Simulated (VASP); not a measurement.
A run of VASP 6.6.1 is set up as follows.

INCAR

```
SYSTEM = Bi
ALGO     = Normal         ! electronic algorithm
EDIFF    = 1E-6           ! SCF threshold, eV
ENCUT    = 500            ! plane-wave cutoff, eV
GGA      = PE             ! functional
GGA_COMPAT= .FALSE.      
ISIF     = 2              ! what is computed and relaxed
ISMEAR   = -1             ! smearing method
LASPH    = .TRUE.         ! aspherical terms in the spheres
LCHARG   = .TRUE.         ! write CHGCAR
LELF     = .TRUE.         ! ELF
LREAL    = .FALSE.        ! projectors in reciprocal space
LVHAR    = .TRUE.       
LWAVE    = .FALSE.        ! write WAVECAR
NBANDS   = 22             ! bands
NELM     = 120            ! most SCF steps
PREC     = Accurate       ! precision mode
SIGMA    = 0.05           ! smearing width, eV
```

The input KPOINTS:

```
k-points
0
G
  11 11 11
  0 0 0
```

File POSCAR:

```
Bi
1.0
    0.0000000000      3.5824620482      3.5824620482
    3.5824620482      0.0000000000      3.5824620482
    3.5824620482      3.5824620482      0.0000000000
Bi
2
Direct
   -0.1250000000     -0.1250000000     -0.1250000000
    0.1250000000      0.1250000000      0.1250000000
```

Potentials or basis: VASP PAW PBE potentials, release 64 (Bi_d).

Launch:

```sh
$ cat potpaw_PBE.64/Bi_d/POTCAR > POTCAR
$ mpirun -np 1 vasp_std > vasp.out
```

Task: Predict the band gap on the k mesh.

Result: Zero (bands 15 and 16 overlap by 0.65 eV).

Task: Estimate the pressure.

Result: 1.6 GPa.

Caveat: spin-orbit coupling is left out, which moves the levels of the heavy elements.

Time and hardware: the PBE single point behind this (2 atoms in its input) took 2.6 min of wall time on one MPI rank of Intel Xeon 8481C. The host was shared with other jobs, which can slow a run.
